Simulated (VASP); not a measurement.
# HfN (Pm-3m) in VASP: further runs

The runs below take HfN through single point, elastic constants, with PBE, PBEsol.

All numbers are computed with VASP 6.6.1; they aren't measurements. Logs are shortened: lines on timing, memory, paths and dates and some standing lists are left out, and cuts for length are marked.

## (1) The cell of the first run

The structure is cubic, space group Pm-3m (No. 221). The conventional cell has a = 2.825 Å, b = 2.825 Å, c = 2.825 Å, α = 90.00°, β = 90.00°, γ = 90.00°. Within 3.2 Å of Hf (site symmetry m-3m) lie 8 N at 2.45 Å and 6 Hf at 2.83 Å. Within 3.2 Å of N (site symmetry m-3m) lie 8 Hf at 2.45 Å and 6 N at 2.83 Å.

## (2) Single point, PBE

Contents of POSCAR:

```
HfN
1.0
    2.8250300000      0.0000000000      0.0000000000
    0.0000000000      2.8250300000      0.0000000000
    0.0000000000      0.0000000000      2.8250300000
Hf N
1 1
Direct
    0.5000000000      0.5000000000      0.5000000000
    0.0000000000      0.0000000000      0.0000000000
```

Contents of INCAR.step1:

```
SYSTEM = HfN
PREC = Accurate
ENCUT = 520
EDIFF = 1E-7
ISMEAR = -1
SIGMA = 0.05
LREAL = .FALSE.
LASPH = .TRUE.
NELM = 60
ALGO = Normal
ISIF = 2
LWAVE = .FALSE.
LCHARG = .TRUE.
LMAXMIX = 4
GGA = PE
NBANDS = 14
```

Contents of KPOINTS.step1:

```
Automatic mesh
0
G
  9 9 9
  0 0 0
```

Contents of INCAR.step2:

```
SYSTEM = HfN
PREC = Accurate
ENCUT = 520
EDIFF = 1E-7
ISMEAR = -5
SIGMA = 0.05
LREAL = .FALSE.
LASPH = .TRUE.
NELM = 60
ALGO = Normal
ISIF = 2
LWAVE = .FALSE.
LCHARG = .FALSE.
LMAXMIX = 4
GGA = PE
LORBIT = 11
NEDOS = 2001
ICHARG = 11
```

Contents of KPOINTS.step2:

```
Automatic mesh
0
G
  14 14 14
  0 0 0
```

Potentials or basis: VASP PAW PBE potentials, release 64 (Hf_pv, N).

On the command line:

```
$ cat potpaw_PBE.64/Hf_pv/POTCAR potpaw_PBE.64/N/POTCAR > POTCAR
$ cp INCAR.step1 INCAR
$ cp KPOINTS.step1 KPOINTS
$ mpirun -np 1 vasp_std > vasp.out
$ cp INCAR.step2 INCAR
$ cp KPOINTS.step2 KPOINTS
$ mpirun -np 1 vasp_std > vasp.out
```

OUTCAR:

```text
SYSTEM = HfN
   PREC = Accurate
   ENCUT = 520
   EDIFF = 1E-7
   ISMEAR = -5
   LREAL = .FALSE.
   LASPH = .TRUE.
   NELM = 60
   ISIF = 2
   GGA = PE
   LORBIT = 11
   ICHARG = 11

 ion  position               nearest neighbor table
   1  0.500  0.500  0.500-   2 2.45   2 2.45   2 2.45   2 2.45   2 2.45   2 2.45   2 2.45   2 2.45

   2  0.000  0.000  0.000-   1 2.45   1 2.45   1 2.45   1 2.45   1 2.45   1 2.45   1 2.45   1 2.45

  LATTYP: Found a simple cubic cell.
 ALAT       =     2.8250300000

  Lattice vectors:

 A1 = (   2.8250300000,   0.0000000000,   0.0000000000)
 A2 = (   0.0000000000,   2.8250300000,   0.0000000000)
 A3 = (   0.0000000000,   0.0000000000,   2.8250300000)

Analysis of symmetry for initial positions (statically):
=====================================================================
 Subroutine PRICEL returns:
 Original cell was already a primitive cell.

 Routine SETGRP: Setting up the symmetry group for a
 simple cubic supercell.

 Subroutine GETGRP returns: Found 48 space group operations
 (whereof 48 operations were pure point group operations)
 out of a pool of 48 trial point group operations.

The static configuration has the point symmetry O_h .

Analysis of symmetry for dynamics (positions and initial velocities):
=====================================================================
 Subroutine PRICEL returns:
 Original cell was already a primitive cell.

 Routine SETGRP: Setting up the symmetry group for a
 simple cubic supercell.

 Subroutine GETGRP returns: Found 48 space group operations
 (whereof 48 operations were pure point group operations)
 out of a pool of 48 trial point group operations.

The dynamic configuration has the point symmetry O_h .

 Subroutine INISYM returns: Found 48 space group operations
 (whereof 48 operations are pure point group operations),
 and found     1 'primitive' translations

----------------------------------------------------------------------------------------

                                     Primitive cell

  volume of cell :      22.5460

  direct lattice vectors                    reciprocal lattice vectors
     2.825030000  0.000000000  0.000000000     0.353978542  0.000000000  0.000000000
     0.000000000  2.825030000  0.000000000     0.000000000  0.353978542  0.000000000
     0.000000000  0.000000000  2.825030000     0.000000000  0.000000000  0.353978542

  length of vectors
     2.825030000  2.825030000  2.825030000     0.353978542  0.353978542  0.353978542

  position of ions in fractional coordinates (direct lattice)
     0.500000000  0.500000000  0.500000000
     0.000000000  0.000000000  0.000000000

  ion indices of the primitive-cell ions
   primitive index   ion index
                 1           1
                 2           2

----------------------------------------------------------------------------------------

 KPOINTS: Automatic mesh

Automatic generation of k-mesh.
 Grid dimensions read from file:
 generate k-points for:   14   14   14

 Generating k-lattice:

  Cartesian coordinates                     Fractional coordinates (reciprocal lattice)
     0.025284182  0.000000000  0.000000000     0.071428571  0.000000000  0.000000000
     0.000000000  0.025284182  0.000000000     0.000000000  0.071428571  0.000000000
     0.000000000  0.000000000  0.025284182     0.000000000  0.000000000  0.071428571

  Length of vectors
     0.025284182  0.025284182  0.025284182

  Shift w.r.t. Gamma in fractional coordinates (k-lattice)
     0.000000000  0.000000000  0.000000000

 TETIRR: Found   1360 inequivalent tetrahedra from    16464

 Subroutine IBZKPT returns following result:
 ===========================================

 Found    120 irreducible k-points:

 Following reciprocal coordinates:
            Coordinates               Weight
  0.000000  0.000000  0.000000      1.000000
  0.071429  0.000000  0.000000      6.000000
  0.142857  0.000000  0.000000      6.000000
  0.214286  0.000000  0.000000      6.000000
  0.285714  0.000000  0.000000      6.000000
  0.357143  0.000000  0.000000      6.000000
[... 16 lines left out ...]
  0.285714  0.214286  0.000000     24.000000
  0.357143  0.214286  0.000000     24.000000
 [... further k-points ...]
   k-points           NKPTS =    120   k-points in BZ     NKDIM =    120   number of bands    NBANDS=     11
   number of dos      NEDOS =   2001   number of ions     NIONS =      2
   total plane-waves  NPLWV =  13824
   dimension x,y,z NGX =    24 NGY =   24 NGZ =   24
   dimension x,y,z NGXF=    48 NGYF=   48 NGZF=   48
   ions per type =               1   1
   NGX,Y,Z   is equivalent  to a cutoff of  14.12, 14.12, 14.12 a.u.
   NGXF,Y,Z  is equivalent  to a cutoff of  28.25, 28.25, 28.25 a.u.
 SYSTEM =  HfN
   PREC   = accura    normal or accurate (medium, high low for compatibility)
   ISTART =      0    job   : 0-new  1-cont  2-samecut
   ICHARG =     11    charge: 1-file 2-atom 10-const
   ISPIN  =      1    spin polarized calculation?
   LNONCOLLINEAR =      F non collinear calculations
   LSORBIT =      F    spin-orbit coupling
   LASPH  =      T    aspherical Exc in radial PAW
   ENCUT  =  520.0 eV  38.22 Ry    6.18 a.u.   5.25  5.25  5.25*2*pi/ulx,y,z
   NELM   =     60;   NELMIN=  2; NELMDL=  0     # of ELM steps
   EDIFF  = 0.1E-06   stopping-criterion for ELM
   LREAL  =      F    real-space projection
   EDIFFG = 0.1E-05   stopping-criterion for IOM
   NSW    =      0    number of steps for IOM
   IBRION =     -1    ionic relax: 0-MD 1-quasi-New 2-CG
   NFREE  =      0    steps in history (QN), initial steepest desc. (CG)
   ISIF   =      2    stress and relaxation
   ISYM   =      2    0-nonsym 1-usesym 2-fastsym
   POTIM  = 0.5000    time-step for ionic-motion
   TEBEG  =    0.0;   TEEND  =   0.0 temperature during run
   PSTRESS=    0.0 pullay stress
   NELECT =      15.0000    total number of electrons
   NUPDOWN=      -1.0000    fix difference up-down
   EMIN   =  10.00;   EMAX   =-10.00  energy-range for DOS
   EFERMI =   0.00;   METHOD = LEGACY
   ISMEAR =    -5;   SIGMA  =   0.05  broadening in eV -4-tet -1-fermi 0-gaus
   EFERMI_NEDOS =   21; number of points for ismear=-14 and -15
   IALGO  =     38    algorithm
   IMIX   =      4    mixing-type and parameters
     AMIX     =   0.40;   BMIX     =  1.00
     AMIX_MAG =   1.60;   BMIX_MAG =  1.00
  volume/ion in A,a.u.               =      11.27        76.07
  Fermi-wavevector in a.u.,A,eV,Ry     =   1.429164  2.700729 27.790047  2.042511
  Thomas-Fermi vector in A             =   2.549148
   LORBIT       =     11    0 simple, 1 ext, 2 COOP (PROOUT), +10 PAW based schemes
   GGA     = PE    functional components
   LHFCALC =     F    Hartree Fock is set to
   AEXX    =    0.0000 exact exchange contribution
   IVDW    =     0    specifies the selected vdW correction
   LEPSILON=     F    determine dielectric tensor
   LRPA    =     F    only Hartree local field effects (RPA)
 non-spin polarized calculation
 Fermi weights with tetrahedron method with Bloechl corrections
  energy-cutoff  :      520.00
  volume of cell :       22.55
 maximum number of plane-waves:       624
 NGX is ok and might be reduce to    24

 number of electron      15.0000000 magnetization

 Free energy of the ion-electron system (eV)
  ---------------------------------------------------
  ext. energy  EPLUGINS =         0.00000000
  ---------------------------------------------------
  free energy    TOTEN  =       -19.76882322 eV

  energy without entropy =      -19.76882322  energy(sigma->0) =      -19.76882322

 E-fermi :   7.3651     XC(G=0): -12.9306

 val. band max:        7.3898742967   @ k =   0.4286   0.2857   0.0714
 cond. band min:       7.4086915100   @ k =   0.3571   0.3571   0.0714
 fundamental gap:      0.0188172133
 Fermi energy:         7.3651196151

 k-point     1 :       0.0000    0.0000    0.0000
  band No.  band energies     occupation
      1     -22.7807      2.00000
      2     -22.7807      2.00000
      3     -22.7807      2.00000
      4      -8.6983      2.00000
      5       5.0068      2.00000
      6       5.0068      2.00000
      7       6.3442      2.00000
      8       6.3442      2.00000
      9       6.3442      2.00000
     10      10.7360      0.00000
     11      13.7645      0.00000

 k-point     2 :       0.0714    0.0000    0.0000
  band No.  band energies     occupation
      1     -22.8536      2.00000
      2     -22.7744      2.00000
      3     -22.7744      2.00000
      4      -8.5992      2.00000
      5       4.7230      2.00000
      6       5.0573      2.00000
      7       6.2619      2.00000
      8       6.2619      2.00000
      9       6.4790      2.10408
     10      11.1005      0.00000
     11      13.7864      0.00000

 k-point     3 :       0.1429    0.0000    0.0000
  band No.  band energies     occupation
      1     -23.0532      2.00000
      2     -22.7566      2.00000
      3     -22.7566      2.00000
      4      -8.3172      2.00000
      5       3.8780      2.00000
      6       5.2028      2.00000
      7       6.0347      2.00000
      8       6.0347      2.00000
      9       7.1173      1.31782
     10      11.9410      0.00000
     11      13.8493      0.00000
[... 267 lines left out ...]
 k-point    23 :       0.2857    0.2143    0.0000
  band No.  band energies     occupation
      1     -23.5472      2.00000
      2     -23.2130      2.00000
      3     -22.6561      2.00000
      4      -7.0513      2.00000
      5       1.9751      2.00000
      6       4.0114      2.00000
      7       5.5905      2.00000
      8       7.1164      2.07882
      9      10.5877      0.00000
     10      11.6577      0.00000
     11      12.0282      0.00000

 k-point    24 :       0.3571    0.2143    0.0000
  band No.  band energies     occupation
      1     -23.7896      2.00000
      2     -23.1786      2.00000
      3     -22.6313      2.00000
      4      -6.7648      2.00000
      5       1.4050      2.00000
      6       4.0541      2.00000
      7       5.4981      2.00000
      8       7.1161      2.09325
      9      11.7439      0.00000
     10      11.8911      0.00000
     11      12.0378      0.00000

 [... further k-points ...]

------------------------ aborting loop because EDIFF is reached ----------------------------------------

  FORCE on cell =-STRESS in cart. coord.  units (eV):
  Direction    XX          YY          ZZ          XY          YZ          ZX
  --------------------------------------------------------------------------------------
  -------------------------------------------------------------------------------------
  Total       -0.3864719     -0.3864719     -0.3864719     -0.0000000     -0.0000000      0.0000000
  in kB      -27.4637170    -27.4637170    -27.4637170     -0.0000000     -0.0000000      0.0000000
  external PRESSURE =     -27.4637170 kB  Pullay stress =       0.0000000 kB

 VOLUME and BASIS-vectors are now :
 -----------------------------------------------------------------------------
  energy-cutoff  :      520.00
  volume of cell :       22.55
      direct lattice vectors                 reciprocal lattice vectors
     2.825030000  0.000000000  0.000000000     0.353978542  0.000000000  0.000000000
     0.000000000  2.825030000  0.000000000     0.000000000  0.353978542  0.000000000
     0.000000000  0.000000000  2.825030000     0.000000000  0.000000000  0.353978542

 POSITION                                       TOTAL-FORCE (eV/Angst)
 -----------------------------------------------------------------------------------
      1.41251      1.41251      1.41251         0.000000      0.000000      0.000000
      0.00000      0.00000      0.00000         0.000000      0.000000      0.000000
 -----------------------------------------------------------------------------------
    total drift:                                0.000000     -0.000000     -0.000000

  FREE ENERGIE OF THE ION-ELECTRON SYSTEM (eV)
  ---------------------------------------------------
  free  energy   TOTEN  =       -19.7688232184 eV

  energy  without entropy=      -19.7688232184  energy(sigma->0) =      -19.76882322

 total charge

# of ion       s       p       d       tot
------------------------------------------
    1        0.307   6.453   1.808   8.568
    2        1.232   2.426   0.000   3.659
--------------------------------------------------
tot          1.539   8.879   1.808  12.227
```

It took 11 s on 1 thread of Intel Xeon 6975P-C (Granite Rapids), shared host; peak memory 0.16 GiB.

Results:

| Property | Result |
| --- | --- |
| Valence electrons inside the program's atomic spheres | Hf 8.57; N 3.66 |

Levels at points of the mesh, in eV from the Fermi level:
```csv
k point,band 5,band 6,band 7,band 8,band 9,band 10,band 11
"(0.00, 0.00, 0.00)",-2.36,-2.36,-1.02,-1.02,-1.02,3.37,6.40
"(0.50, 0.00, 0.00)",-7.66,-2.57,-2.57,-1.14,5.73,7.01,7.17
"(0.50, 0.50, 0.00)",-3.93,-3.93,-1.37,-0.47,2.65,3.15,3.15
"(0.50, 0.50, 0.50)",-6.71,-6.71,-6.71,7.84,7.84,7.84,9.53
```

Caveat: spin-orbit coupling is left out, which moves the levels of the heavy elements; tetrahedron occupations give inexact forces and stress in metals.

## (3) Elastic constants, PBEsol

Contents of INCAR:

```
SYSTEM = HfN
PREC = Accurate
ENCUT = 600
EDIFF = 1E-8
ISMEAR = -1
SIGMA = 0.05
LREAL = .False.
LASPH = .True.
NELM = 80
ALGO = Normal
ISIF = 3
LWAVE = .False.
LCHARG = .False.
GGA = PS
IBRION = 6
NFREE = 2
POTIM = 0.015
NSW = 1
```

Contents of KPOINTS:

```
Automatic mesh
0
Gamma
  8 8 8
  0 0 0
```

POSCAR is that of step 2.

Potentials or basis: VASP PAW PBE potentials, release 64 (Hf_pv, N).

On the command line:

```
$ cat potpaw_PBE.64/Hf_pv/POTCAR potpaw_PBE.64/N/POTCAR > POTCAR
$ mpirun -np 1 vasp_std > vasp.out
```

Run time: 1.7 min. Hardware: 1 thread of Intel Xeon 6975P-C (Granite Rapids), shared host; peak memory 0.23 GiB.

The run converged. Its results:

* Elastic constants C11, C12, C44: 577, 29, 25 GPa
* Voigt bulk modulus: 212 GPa
* Highest phonon frequency at Γ: 213 cm⁻¹

Phonon frequencies in cm⁻¹ (negative: imaginary):
```csv
q point,frequencies
"(0.000, 0.000, 0.000)",0 0 0 213 213 213
```

Elastic tensor in Voigt notation (GPa, in the Cartesian axes of the cell as first typed):
```
577  29  29   0   0   0
 29 577  29   0   0   0
 29  29 577   0   0   0
  0   0   0  25   0   0
  0   0   0   0  25   0
  0   0   0   0   0  25
```

Clamped-ion elastic tensor (GPa):
```
577  29  29   0   0   0
 29 577  29   0   0   0
 29  29 577   0   0   0
  0   0   0  25   0   0
  0   0   0   0  25   0
  0   0   0   0   0  25
```

Pressure term: the cell is under a tension of 11.1 GPa (a pressure of −11.1 GPa), the mean of the first three numbers on the first "in kB" line of OUTCAR. That line isn't among those quoted here. By convention, VASP's IBRION = 6 tables give the curvature of the energy in logarithmic strain, while the moduli and stability follow from the slopes of stress against strain. In a stressed cell the two differ by the pressure in the nine constants of the upper-left block (C11, C12, …, C33). So 11.1 GPa was taken from those nine, and the others, such as C44, are unchanged. That makes C11 577 GPa in place of 588, and the Voigt bulk modulus 212 GPa in place of 223.

Caveat: the cell is under stress, which shifts elastic constants; the PAW data sets were made with another functional, which shifts forces and pressure a little; spin-orbit coupling is left out, which moves the levels of the heavy elements.
